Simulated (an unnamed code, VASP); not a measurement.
**NbAs in VASP and in the unnamed code**

File INCAR:

```
SYSTEM = NbAs
PREC = Accurate ; ENCUT = 600
EDIFF = 1E-6 ; ISMEAR = 0
SIGMA = 0.1 ; LREAL = .FALSE.
LASPH = .TRUE. ; NELM = 100
ALGO = Normal ; ISIF = 3
LWAVE = .FALSE. ; LCHARG = .FALSE.
GGA = PE ; IBRION = 2
NSW = 90 ; EDIFFG = -0.04
```

KPOINTS

```
regular mesh
0
G
  6 6 4
  0 0 0
```

File POSCAR:

```
NbAs
1.0
    4.1870000000      0.0000000000      0.0000000000
   -2.0935000000      3.6260483700      0.0000000000
    0.0000000000      0.0000000000      6.8889289600
Nb As
2 2
Direct
    0.3333333300      0.6666666700      0.3731349300
    0.6666666700      0.3333333300      0.8731349300
    0.3333333300      0.6666666700      0.0000000000
    0.6666666700      0.3333333300      0.5000000000
```

Input for the unnamed code:

```yaml
crystal:
  lattice:
    - [4.187, 0.0, 0.0]
    - [-2.0935, 3.62604837, 0.0]
    - [0.0, 0.0, 6.88892896]
  atoms:
    - { symbol: Nb, position: [0.33333333, 0.66666667, 0.37313493] }
    - { symbol: Nb, position: [0.66666667, 0.33333333, 0.87313493] }
    - { symbol: As, position: [0.33333333, 0.66666667, 0.0] }
    - { symbol: As, position: [0.66666667, 0.33333333, 0.5] }
basis:
  ecutwfc: 420
kpoints:
  mp_grid: { grid: [6, 6, 4] }
hamiltonian:
  xc: pbe
scf:
  occupations: { method: gaussian, width: 0.1 }
  lower_state_search: "off"
output:
  forces: true
  stress: true
  eigenvalues: true
relax:
  adjacent_minimum: "off"
  f_tol: 0.04
  max_steps: 70
  cell: { stress_tol: 0.4 }
```

Alike in both runs: task relaxation of cell and atoms; functional PBE; k mesh 6 × 6 × 4; occupations gaussian, width 0.1 eV; no spin polarisation.

|  | VASP | unnamed code |
| --- | --- | --- |
| version | VASP 6.6.1 | unnamed code |
| potentials or method | VASP PAW PBE potentials, release 64 (Nb_sv, As), cutoff 600 eV | scalar-relativistic, plane waves, PAW |
| valence electrons in the cell | 36 | 56 |

```tsv
	VASP	unnamed code	unnamed code less VASP
gap on the k mesh at the Fermi level, each at its own relaxed structure (eV)	none	none	-
relaxed volume (Å³/atom)	21.06	21.07	+0.014
relaxed cell length with the largest relative difference (Å)	8.316	8.304	-0.0114
```

A gap of «none» marks a metal or a gap that the smearing closes. VASP's potentials hold 36 valence electrons a cell and the unnamed code's 56, so a difference there can come from the potentials and not from the codes.

Noted on VASP's run: the volume moved by over 15 %.

Cost of the runs:

- unnamed code: 70 s of wall time on 1 thread of an Arm Neoverse V2, started by `dft run input.yaml --threads 1 --pin off --max-ram 2048MiB --backend cpu --events-out ev --progress --plain --runs-dir out`.

Each time is that of a single run on a shared host, so it is rough. The unnamed code's time covers its whole relaxation, of 11 steps. The unnamed code was a development build.
